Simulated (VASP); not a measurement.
# SiGe5 (P3m1) in VASP: further runs, part 2 of 2

VASP 6.6.1. Earlier steps stand in the parts before.

## (4) Single point, PBE

This run uses another cell than the first one, of 22.29 Å³/atom, 0.961 times its volume.

Contents of INCAR:

```
  PREC = Accurate
  ENCUT = 520
  EDIFF = 1E-6
  ISMEAR = -1
  SIGMA = 0.02
  LREAL = False
  LASPH = True
  NELM = 100
  ALGO = Normal
  ISIF = 2
  LWAVE = False
  LCHARG = True
  GGA = PE
  LELF = True
  LVHAR = True
  NBANDS = 46
```

Contents of KPOINTS:

```
Automatic mesh
0
Gamma
  12 12 4
```

Contents of POSCAR:

```
SiGe5
1.0
    3.9843511560      0.0000000000      0.0000000000
   -1.9921755780      3.4505493187      0.0000000000
    0.0000000000      0.0000000000      9.7298408276
Si Ge
1 5
Direct
    0.0000000000      0.0000000000     -0.0000870755
    0.6666666667      0.3333333333      0.6680961541
    0.3333333333      0.6666666667      0.3315520194
    0.6666666667      0.3333333333      0.9207788613
    0.3333333333      0.6666666667      0.5833344106
    0.0000000000      0.0000000000      0.2463256302
```

Potentials or basis: VASP PAW PBE potentials, release 64 (Si, Ge_d).

Command:

```
> cat potpaw_PBE.64/Si/POTCAR potpaw_PBE.64/Ge_d/POTCAR > POTCAR
> mpirun -np 1 vasp_std > vasp.out
```

OUTCAR:

```text
PREC = Accurate
   ENCUT = 520
   EDIFF = 1E-6
   ISMEAR = -1
   LREAL = False
   LASPH = True
   NELM = 100
   ISIF = 2
   GGA = PE

 ion  position               nearest neighbor table
   1  0.000  0.000  1.000-   6 2.40   4 2.43   4 2.43   4 2.43
   2  0.667  0.333  0.668-   5 2.44   5 2.44   5 2.44   4 2.46
   3  0.333  0.667  0.332-   6 2.45   6 2.45   6 2.45   5 2.45
   4  0.667  0.333  0.921-   1 2.43   1 2.43   1 2.43   2 2.46
   5  0.333  0.667  0.583-   2 2.44   2 2.44   2 2.44   3 2.45
   6  0.000  0.000  0.246-   1 2.40   3 2.45   3 2.45   3 2.45

  LATTYP: Found a hexagonal cell.
 ALAT       =     3.9843511560
 C/A-ratio  =     2.4420138805

  Lattice vectors:

 A1 = (   3.9843511560,   0.0000000000,   0.0000000000)
 A2 = (  -1.9921755780,   3.4505493187,   0.0000000000)
 A3 = (   0.0000000000,   0.0000000000,   9.7298408276)

Analysis of symmetry for initial positions (statically):
=====================================================================
 Subroutine PRICEL returns:
 Original cell was already a primitive cell.

 Routine SETGRP: Setting up the symmetry group for a
 hexagonal supercell.
[... 171 lines left out ...]
  free energy    TOTEN  =       -27.89419095 eV

  energy without entropy =      -27.89419037  energy(sigma->0) =      -27.89419066

 E-fermi :   5.2640     XC(G=0):  -9.8311

 val. band max:        5.0899072840   @ k =   0.0000   0.0000   0.0000
 cond. band min:       5.4399637953   @ k =   0.0000   0.0000   0.5000
 fundamental gap:      0.3500565114
 Fermi energy:         5.2639674536

 k-point     1 :       0.0000    0.0000    0.0000
  band No.  band energies     occupation
      1     -19.6610      2.00000
      2     -19.6610      2.00000
      3     -19.6354      2.00000
      4     -19.6354      2.00000
      5     -19.6342      2.00000
      6     -19.6269      2.00000
[... 1165 lines left out ...]
     45       9.5116      0.00000
     46       9.5473      0.00000

 [... further k-points ...]
[... 5 lines left out ...]
  --------------------------------------------------------------------------------------
  -------------------------------------------------------------------------------------
  Total        2.1879492      2.1879492      2.5060602      0.0000000      0.0000000      0.0000000
  in kB       26.2057285     26.2057285     30.0158396      0.0000000      0.0000000      0.0000000
  external PRESSURE =      27.4757655 kB  Pullay stress =       0.0000000 kB

 VOLUME and BASIS-vectors are now :
 -----------------------------------------------------------------------------
  energy-cutoff  :      520.00
  volume of cell :      133.77
      direct lattice vectors                 reciprocal lattice vectors
     3.984351156  0.000000000  0.000000000     0.250981894  0.144904464  0.000000000
    -1.992175578  3.450549319  0.000000000     0.000000000  0.289808928  0.000000000
     0.000000000  0.000000000  9.729840828     0.000000000  0.000000000  0.102776604

 POSITION                                       TOTAL-FORCE (eV/Angst)
 -----------------------------------------------------------------------------------
      0.00000      0.00000      9.72899        -0.000000     -0.000000     -0.006744
      1.99218      1.15018      6.50047         0.000000     -0.000000      0.018146
     -0.00000      2.30037      3.22595         0.000000     -0.000000      0.000787
      1.99218      1.15018      8.95903         0.000000      0.000000      0.052131
     -0.00000      2.30037      5.67575         0.000000     -0.000000     -0.008033
      0.00000      0.00000      2.39671        -0.000000     -0.000000     -0.056286
 -----------------------------------------------------------------------------------
    total drift:                                0.000001     -0.000001     -0.000705

  FREE ENERGIE OF THE ION-ELECTRON SYSTEM (eV)
  ---------------------------------------------------
  free  energy   TOTEN  =       -27.8941909491 eV

  energy  without entropy=      -27.8941903739  energy(sigma->0) =      -27.89419066
```

OSZICAR:

```text
N       E                     dE             d eps       ncg     rms          rms(c)
DAV:   1     0.794460119371E+03    0.79446E+03   -0.35411E+04  7488   0.418E+03
DAV:   2     0.121499839439E+03   -0.67296E+03   -0.65229E+03  6348   0.100E+03
DAV:   3    -0.178997827265E+02   -0.13940E+03   -0.13618E+03  6844   0.235E+02
DAV:   4    -0.279386196037E+02   -0.10039E+02   -0.99558E+01  7562   0.710E+01
DAV:   5    -0.281843604930E+02   -0.24574E+00   -0.24549E+00  7376   0.128E+01    0.602E+00
DAV:   6    -0.279883106786E+02    0.19605E+00   -0.14543E-01  9266   0.415E+00    0.357E+00
DAV:   7    -0.278880111787E+02    0.10030E+00   -0.19739E-01  7082   0.342E+00    0.269E-01
DAV:   8    -0.278922642845E+02   -0.42531E-02   -0.23582E-02  7456   0.309E+00    0.167E-01
DAV:   9    -0.278936796045E+02   -0.14153E-02   -0.28611E-03  8570   0.109E+00    0.782E-02
DAV:  10    -0.278940796916E+02   -0.40009E-03   -0.53332E-04  8274   0.324E-01    0.328E-02
DAV:  11    -0.278941809346E+02   -0.10124E-03   -0.19478E-04  7368   0.169E-01    0.993E-03
DAV:  12    -0.278941883421E+02   -0.74075E-05   -0.19966E-05  7608   0.156E-01    0.345E-03
DAV:  13    -0.278941903572E+02   -0.20152E-05   -0.55925E-06  7306   0.396E-02    0.143E-03
DAV:  14    -0.278941909491E+02   -0.59185E-06   -0.24611E-06  5656   0.232E-02
   1 F= -.27894191E+02 E0= -.27894191E+02  d E =-.575204E-06
```

stdout:

```text
POSCAR found type information on POSCAR SiGe
 POSCAR found :  2 types and       6 ions
 scaLAPACK will be used
 LDA part: xc-table for (Slater+PW92), standard interpolation
 POSCAR, INCAR and KPOINTS ok, starting setup
 FFT: planning ... GRIDC
 FFT: planning ... GRID_SOFT
 FFT: planning ... GRID
 WAVECAR not read
 entering main loop
```

Run time: 5.5 min. Hardware: 1 thread of Oxide Virtual Turin-like, shared host; peak memory 0.41 GiB.

Results:

```
Free energy            : -27.8942 eV
Pressure               : 2.7 GPa
Largest force          : 0.056 eV/Å
Band gap on the k mesh : 0.35 eV, direct
```

Forces in eV/Å, atoms in the order of the input:
```
Si   0.000  0.000 -0.007
Ge   0.000  0.000  0.018
Ge   0.000  0.000  0.001
Ge   0.000  0.000  0.052
Ge   0.000  0.000 -0.008
Ge   0.000  0.000 -0.056
```

Stress tensor (GPa, compression positive):
```
2.62 0.00 0.00
0.00 2.62 0.00
0.00 0.00 3.00
```

## (5) The runs side by side

| level | cell | k mesh | gap on the mesh (eV) | pressure (GPa) | largest force (eV/Å) |
| --- | --- | --- | --- | --- | --- |
| PBE | a = 4.034, b = 4.034, c = 9.881 Å, angles 90.0, 90.0, 120.0°, 6 atoms | 12 × 12 × 4 | 0.05 | -0.1 | - |
| r2SCAN | a = 3.984, b = 3.984, c = 9.730 Å, angles 90.0, 90.0, 120.0°, 6 atoms | 6 × 6 × 2 | 0.62 | 0.0 | 0.01 |
| PBE | a = 3.984, b = 3.984, c = 9.730 Å, angles 90.0, 90.0, 120.0°, 6 atoms | 12 × 12 × 4 | 0.35 | 2.7 | 0.06 |

Alike in all rows: task single point; potentials or basis VASP PAW PBE potentials, release 64 (Si, Ge_d); no spin polarisation; cutoff (eV) 520; smearing fermi-dirac 0.02 eV.

Caveats: the PAW data sets were made with another functional, which shifts forces and pressure a little (some runs).

Total energies depend on the potentials used, so only differences within one code and one set of settings carry meaning.
